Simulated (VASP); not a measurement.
# SnS2 (P-3m1) in VASP: electric field gradients with PBEsol

Aim: the electric field gradients of SnS2 with PBEsol.

All numbers are computed with VASP 6.6.1; they aren't measurements. Logs are shortened: lines on timing, memory, paths and dates and some standing lists are left out, and cuts for length are marked.

**1. The cell of the first run**

It takes space group P-3m1 (No. 164, trigonal). The conventional cell has a = 3.639 Å, b = 3.639 Å, c = 5.868 Å, α = 90.00°, β = 90.00°, γ = 120.00°. Sn (site symmetry -3m) has 6 S at 2.56 Å within 3.4 Å. Within 3.4 Å of S (site symmetry 3m) lie 3 Sn at 2.56 Å.

**2. Electric field gradients, PBEsol**

The input, INCAR:

```
ALGO     = Normal         # electronic algorithm
EDIFF    = 1E-8           # SCF threshold, eV
ENCUT    = 400            # plane-wave cutoff, eV
GGA      = PS             # functional
GGA_COMPAT= F            
ISIF     = 2              # what is computed and relaxed
ISMEAR   = 0              # smearing method
LASPH    = T              # aspherical terms in the spheres
LCHARG   = F              # write CHGCAR
LEFG     = T            
LREAL    = F              # projectors in reciprocal space
LUSENCCL = F            
LWAVE    = F              # write WAVECAR
NBANDS   = 180            # bands
NELM     = 120            # most SCF steps
PREC     = Accurate       # precision mode
SIGMA    = 0.01           # smearing width, eV
```

The input, KPOINTS:

```
k-points
0
Gamma
  4 4 4
```

The input, POSCAR:

```
SnS2
1.0
   -5.4585000000      3.1514664444      5.8680000000
    5.4585000000     -3.1514664444      5.8680000000
    5.4585000000      9.4543993332    -17.6040000000
Sn S
12 24
Direct
    0.0000000000      0.0000000000      0.0000000000
    0.5000000000      0.5000000000      0.0000000000
    0.5000000000      0.0000000000      0.1666666667
    0.0000000000      0.5000000000      0.1666666667
    0.0000000000      0.0000000000      0.3333333333
    0.5000000000      0.5000000000      0.3333333333
    0.5000000000      0.0000000000      0.5000000000
    0.0000000000      0.5000000000      0.5000000000
    0.0000000000      0.0000000000      0.6666666667
    0.5000000000      0.5000000000      0.6666666667
    0.5000000000      0.0000000000      0.8333333333
    0.0000000000      0.5000000000      0.8333333333
    0.4583333334      0.2916666666      0.1666666667
    0.9583333334      0.7916666666      0.1666666667
    0.9583333334      0.2916666666      0.3333333333
    0.4583333334      0.7916666666      0.3333333333
    0.4583333334      0.2916666666      0.5000000000
    0.9583333334      0.7916666666      0.5000000000
    0.9583333334      0.2916666666      0.6666666667
    0.4583333334      0.7916666666      0.6666666667
    0.4583333334      0.2916666666      0.8333333333
    0.9583333334      0.7916666666      0.8333333333
    0.9583333334      0.2916666666      0.0000000000
    0.4583333334      0.7916666666      0.0000000000
    0.5416666666      0.7083333334      0.1666666667
    0.0416666667      0.2083333334      0.1666666667
    0.0416666667      0.7083333334      0.3333333333
    0.5416666666      0.2083333334      0.3333333333
    0.5416666666      0.7083333334      0.5000000000
    0.0416666667      0.2083333334      0.5000000000
    0.0416666667      0.7083333334      0.6666666667
    0.5416666666      0.2083333334      0.6666666667
    0.5416666666      0.7083333334      0.8333333333
    0.0416666667      0.2083333334      0.8333333333
    0.0416666667      0.7083333334      0.0000000000
    0.5416666666      0.2083333334      0.0000000000
```

Potentials or basis: VASP PAW PBE potentials, release 64 (Sn_d, S).

Started as:

```console
> cat potpaw_PBE.64/Sn_d/POTCAR potpaw_PBE.64/S/POTCAR > POTCAR
> mpirun -np 1 vasp_std > vasp.out
```

OUTCAR:

```text
EDIFF = 1E-8
   ENCUT = 400
   GGA = PS
   ISIF = 2
   ISMEAR = 0
   LASPH = T
   LREAL = F
   NELM = 120
   PREC = Accurate

 ion  position               nearest neighbor table
   1  0.000  0.000  0.000-  23 2.56  35 2.56  33 2.56  13 2.56  26 2.56  22 2.56   6 3.64  10 3.64
                            12 3.64   4 3.64  11 3.64   3 3.64
   2  0.500  0.500  0.000-  24 2.56  36 2.56  34 2.56  14 2.56  21 2.56  25 2.56   5 3.64   9 3.64
                            11 3.64   3 3.64  12 3.64   4 3.64
   3  0.500  0.000  0.167-  28 2.56  25 2.56  13 2.56  35 2.56  15 2.56  24 2.56   6 3.64   5 3.64
                             8 3.64   2 3.64   1 3.64  12 3.64
   4  0.000  0.500  0.167-  27 2.56  14 2.56  26 2.56  36 2.56  16 2.56  23 2.56   5 3.64   6 3.64
                             7 3.64   1 3.64   2 3.64  11 3.64
   5  0.000  0.000  0.333-  14 2.56  15 2.56  27 2.56  17 2.56  30 2.56  25 2.56   4 3.64   3 3.64
                             2 3.64   8 3.64   7 3.64  10 3.64
   6  0.500  0.500  0.333-  13 2.56  16 2.56  28 2.56  26 2.56  18 2.56  29 2.56   3 3.64   4 3.64
                             1 3.64   7 3.64   8 3.64   9 3.64
   7  0.500  0.000  0.500-  17 2.56  29 2.56  27 2.56  19 2.56  16 2.56  32 2.56  12 3.64   4 3.64
                             6 3.64  10 3.64   5 3.64   9 3.64
   8  0.000  0.500  0.500-  18 2.56  30 2.56  28 2.56  20 2.56  31 2.56  15 2.56  11 3.64   3 3.64
                             5 3.64   9 3.64   6 3.64  10 3.64
   9  0.000  0.000  0.667-  34 2.56  19 2.56  31 2.56  29 2.56  21 2.56  18 2.56  12 3.64  11 3.64
[... 29 lines left out ...]
  35  0.042  0.708  0.000-   1 2.56   3 2.56  12 2.56
  36  0.542  0.208  0.000-   2 2.56   4 2.56  11 2.56

  LATTYP: Found a face centered orthorhombic cell.
 ALAT       =    11.7360000000
 B/A-ratio  =     1.0741194425
 C/A-ratio  =     1.8604294479

  Lattice vectors:

 A1 = (  10.9170000000,   6.3029328888,   0.0000000000)
 A2 = (   5.4585000000,   9.4543993332,   5.8680000000)
 A3 = (   5.4585000000,  -3.1514664444,   5.8680000000)

Analysis of symmetry for initial positions (statically):
=====================================================================
 Subroutine PRICEL returns following result:

  LATTYP: Found a hexagonal cell.
 ALAT       =     3.6390000008
 C/A-ratio  =     1.6125309143

  Lattice vectors:

 A1 = (   1.8195000004,   3.1514664450,  -0.0000000012)
[... 4301 lines left out ...]
  Direction    XX          YY          ZZ          XY          YZ          ZX
  --------------------------------------------------------------------------------------
  -------------------------------------------------------------------------------------
  Total        5.2082017      5.2065851      6.2095272     -0.0014000      0.0005903     -0.0010224
  in kB       10.3331393     10.3299319     12.3197820     -0.0027777      0.0011712     -0.0020284
  external PRESSURE =      10.9942844 kB  Pullay stress =       0.0000000 kB

 VOLUME and BASIS-vectors are now :
 -----------------------------------------------------------------------------
  energy-cutoff  :      400.00
  volume of cell :      807.54
      direct lattice vectors                 reciprocal lattice vectors
    -5.458500000  3.151466444  5.868000000     0.000000000  0.158656298  0.085207907
     5.458500000 -3.151466444  5.868000000     0.137400385  0.079328149  0.085207907
     5.458500000  9.454399333-17.604000000     0.045800128  0.079328149  0.000000000

 POSITION                                       TOTAL-FORCE (eV/Angst)
 -----------------------------------------------------------------------------------
      0.00000      0.00000      0.00000         0.000000      0.000000     -0.000000
      0.00000      0.00000      5.86800        -0.000000      0.000000     -0.000000
     -1.81950      3.15147     -0.00000         0.000000     -0.000000     -0.000000
      3.63900      0.00000     -0.00000        -0.000000      0.000000     -0.000000
      1.81950      3.15147     -5.86800         0.000000      0.000000     -0.000000
      1.81950      3.15147      0.00000        -0.000000      0.000000     -0.000000
[... 28 lines left out ...]
      3.63900     -2.10098      4.40100        -0.000016      0.000010     -0.101359
     -1.81950      1.05049      4.40100        -0.000016      0.000010     -0.101359
 -----------------------------------------------------------------------------------
    total drift:                                0.000002     -0.000001     -0.000002

  FREE ENERGIE OF THE ION-ELECTRON SYSTEM (eV)
  ---------------------------------------------------
  free  energy   TOTEN  =      -171.1965656056 eV

  energy  without entropy=     -171.1965656056  energy(sigma->0) =     -171.19656561

 Electric field gradients (V/A^2)
---------------------------------------------------------------------
 ion       V_xx      V_yy      V_zz      V_xy      V_xz      V_yz
---------------------------------------------------------------------
   1      -5.209    -5.211    10.420    -0.002    -0.001    -0.004
   2      -5.209    -5.211    10.420    -0.002    -0.001    -0.004
   3      -5.210    -5.209    10.418     0.001    -0.001    -0.004
   4      -5.210    -5.209    10.418     0.001    -0.001    -0.004
   5      -5.210    -5.209    10.418     0.001    -0.001    -0.004
   6      -5.210    -5.209    10.418     0.001    -0.001    -0.004
[... 28 lines left out ...]
  35      21.937    21.939   -43.875     0.002     0.001    -0.002
  36      21.937    21.939   -43.875     0.002     0.001    -0.002
---------------------------------------------------------------------

 Electric field gradients after diagonalization (V/A^2)
 (convention: |V_zz| > |V_xx| > |V_yy|)
----------------------------------------------------------------------
 ion       V_xx      V_yy      V_zz     asymmetry (V_yy - V_xx)/ V_zz
----------------------------------------------------------------------
   1      -5.212    -5.208    10.420       0.000
   2      -5.212    -5.208    10.420       0.000
   3      -5.210    -5.208    10.418       0.000
   4      -5.210    -5.208    10.418       0.000
   5      -5.210    -5.208    10.418       0.000
   6      -5.210    -5.208    10.418       0.000
[... 28 lines left out ...]
  35      21.940    21.936   -43.875       0.000
  36      21.940    21.936   -43.875       0.000
----------------------------------------------------------------------

           NMR quadrupolar parameters

 Cq : quadrupolar parameter    Cq=e*Q*V_zz/h
 eta: asymmetry parameters     (V_yy - V_xx)/ V_zz
 Q  : nuclear electric quadrupole moment in mb (millibarn)
----------------------------------------------------------------------
 ion       Cq(MHz)       eta       Q (mb)
----------------------------------------------------------------------
   1       0.025       0.000       1.000
   2       0.025       0.000       1.000
   3       0.025       0.000       1.000
   4       0.025       0.000       1.000
   5       0.025       0.000       1.000
   6       0.025       0.000       1.000
[... 28 lines left out ...]
  35      -0.106       0.000       1.000
  36      -0.106       0.000       1.000
----------------------------------------------------------------------
```

OSZICAR:

```text
N       E                     dE             d eps       ncg     rms          rms(c)
DAV:   1     0.415082155915E+04    0.41508E+04   -0.10920E+05  8648   0.183E+03
DAV:   2     0.736498639538E+03   -0.34143E+04   -0.33486E+04  8704   0.548E+02
DAV:   3    -0.854318584106E+02   -0.82193E+03   -0.78481E+03  9944   0.229E+02
DAV:   4    -0.172592236001E+03   -0.87160E+02   -0.84920E+02 10232   0.753E+01
DAV:   5    -0.176515538282E+03   -0.39233E+01   -0.38853E+01 10640   0.156E+01    0.316E+01
DAV:   6    -0.171646937059E+03    0.48686E+01   -0.10559E+01 11720   0.134E+01    0.205E+01
DAV:   7    -0.171334722848E+03    0.31221E+00   -0.55385E+00 11328   0.622E+00    0.280E+00
DAV:   8    -0.171192822390E+03    0.14190E+00   -0.11335E+00 11664   0.410E+00    0.192E+00
DAV:   9    -0.171196330894E+03   -0.35085E-02   -0.58245E-02 11400   0.664E-01    0.528E-01
DAV:  10    -0.171196205470E+03    0.12542E-03   -0.74647E-03 11944   0.295E-01    0.368E-01
DAV:  11    -0.171196539043E+03   -0.33357E-03   -0.17648E-03 10960   0.121E-01    0.734E-02
DAV:  12    -0.171196556466E+03   -0.17423E-04   -0.14389E-04 11192   0.496E-02    0.365E-02
DAV:  13    -0.171196562515E+03   -0.60490E-05   -0.79611E-05 10888   0.367E-02    0.101E-02
DAV:  14    -0.171196564446E+03   -0.19313E-05   -0.89021E-06 11208   0.739E-03    0.844E-03
DAV:  15    -0.171196564806E+03   -0.36022E-06   -0.42582E-07 11744   0.191E-03    0.694E-03
DAV:  16    -0.171196565615E+03   -0.80856E-06   -0.99504E-07  9752   0.211E-03    0.171E-03
DAV:  17    -0.171196565606E+03    0.90331E-08   -0.98592E-08  8104   0.681E-04
   1 F= -.17119657E+03 E0= -.17119657E+03  d E =-.434175E-57
```

stdout:

```text
[vt-gpu-oa-0:11664] opal_ifinit: socket() failed with errno=97
 Offloading initialized ...    1 GPUs detected
 POSCAR found type information on POSCAR SnS
 POSCAR found :  2 types and      36 ions
 scaLAPACK will be used selectively (only on CPU)
[... 28 lines left out ...]
     0.0000787     0.0000280     0.0000035     0.1991214    -0.0000061    -0.0000161
     0.0001083     0.0000280     0.0000035     0.1991214    -0.0000061    -0.0000161
     0.0001492     0.0000280     0.0000035     0.1991214    -0.0000061    -0.0000161
[... 78 lines left out ...]
     0.0000571    -0.0016124     0.0006628    -8.4785717    -0.0011481     0.0009308
     0.0000787    -0.0016122     0.0006628    -8.4772363    -0.0011480     0.0009307
     0.0001083    -0.0016118     0.0006627    -8.4750932    -0.0011478     0.0009305
     0.0001492    -0.0016113     0.0006626    -8.4716676    -0.0011476     0.0009302

ion   9
     0.0000571     0.0000280     0.0000035     0.1991214    -0.0000061    -0.0000161
     0.0000787
```

It took 9.1 min on 1 × NVIDIA H100 80GB with 1 thread of Intel Xeon Platinum 8481C at 2.70GHz (Sapphire Rapids), shared host; peak memory 2.6 GiB.

What came out:

```
Free energy                             : -171.1966 eV
Pressure                                : 1.1 GPa
Largest force                           : 0.101 eV/Å
Band gap on the k mesh                  : 1.38 eV
Largest electric field gradient by atom : Sn +10.4; S -43.9 V/Å²
```

Forces on the atoms (eV/Å):
```
Sn   0.000  0.000  0.000
Sn   0.000  0.000  0.000
Sn   0.000  0.000  0.000
Sn   0.000  0.000  0.000
Sn   0.000  0.000  0.000
Sn   0.000  0.000  0.000
Sn   0.000  0.000  0.000
Sn   0.000  0.000  0.000
Sn   0.000  0.000  0.000
Sn   0.000  0.000  0.000
Sn   0.000  0.000  0.000
Sn   0.000  0.000  0.000
S    0.000  0.000  0.101
S    0.000  0.000  0.101
S    0.000  0.000  0.101
S    0.000  0.000  0.101
S    0.000  0.000  0.101
S    0.000  0.000  0.101
S    0.000  0.000  0.101
S    0.000  0.000  0.101
S    0.000  0.000  0.101
S    0.000  0.000  0.101
S    0.000  0.000  0.101
S    0.000  0.000  0.101
S    0.000  0.000 -0.101
S    0.000  0.000 -0.101
S    0.000  0.000 -0.101
S    0.000  0.000 -0.101
S    0.000  0.000 -0.101
S    0.000  0.000 -0.101
S    0.000  0.000 -0.101
S    0.000  0.000 -0.101
S    0.000  0.000 -0.101
S    0.000  0.000 -0.101
S    0.000  0.000 -0.101
S    0.000  0.000 -0.101
```

Stress tensor (GPa, compression positive):
```
1.03 0.00 0.00
0.00 1.03 0.00
0.00 0.00 1.23
```

Electric field gradients, principal values (V/Å²):
| atom | least | middle | greatest (by size) |
| --- | --- | --- | --- |
| 1 Sn | -5.208 | -5.212 | 10.420 |
| 2 Sn | -5.208 | -5.212 | 10.420 |
| 3 Sn | -5.208 | -5.210 | 10.418 |
| 4 Sn | -5.208 | -5.210 | 10.418 |
| 5 Sn | -5.208 | -5.210 | 10.418 |
| 6 Sn | -5.208 | -5.210 | 10.418 |
| 7 Sn | -5.208 | -5.212 | 10.420 |
| 8 Sn | -5.208 | -5.212 | 10.420 |
| 9 Sn | -5.208 | -5.210 | 10.418 |
| 10 Sn | -5.208 | -5.210 | 10.418 |
| 11 Sn | -5.208 | -5.210 | 10.418 |
| 12 Sn | -5.208 | -5.210 | 10.418 |
| 13 S | 21.936 | 21.940 | -43.876 |
| 14 S | 21.936 | 21.940 | -43.876 |
| 15 S | 21.935 | 21.940 | -43.876 |
| 16 S | 21.935 | 21.940 | -43.876 |
| 17 S | 21.936 | 21.940 | -43.875 |
| 18 S | 21.936 | 21.940 | -43.875 |
| 19 S | 21.936 | 21.940 | -43.876 |
| 20 S | 21.936 | 21.940 | -43.876 |
| 21 S | 21.935 | 21.940 | -43.876 |
| 22 S | 21.935 | 21.940 | -43.876 |
| 23 S | 21.936 | 21.940 | -43.875 |
| 24 S | 21.936 | 21.940 | -43.875 |
| 25 S | 21.935 | 21.940 | -43.876 |
| 26 S | 21.935 | 21.940 | -43.876 |
| 27 S | 21.936 | 21.940 | -43.876 |
| 28 S | 21.936 | 21.940 | -43.876 |
| 29 S | 21.936 | 21.940 | -43.875 |
| 30 S | 21.936 | 21.940 | -43.875 |
| 31 S | 21.935 | 21.940 | -43.876 |
| 32 S | 21.935 | 21.940 | -43.876 |
| 33 S | 21.936 | 21.940 | -43.876 |
| 34 S | 21.936 | 21.940 | -43.876 |
| 35 S | 21.936 | 21.940 | -43.875 |
| 36 S | 21.936 | 21.940 | -43.875 |

Caveat: without QUAD_EFG the Cq values of the log hold for a quadrupole moment of 1 mb, not for the nuclei; the PAW data sets were made with another functional, which shifts forces and pressure a little; spin-orbit coupling is left out, which moves the levels of the heavy elements.
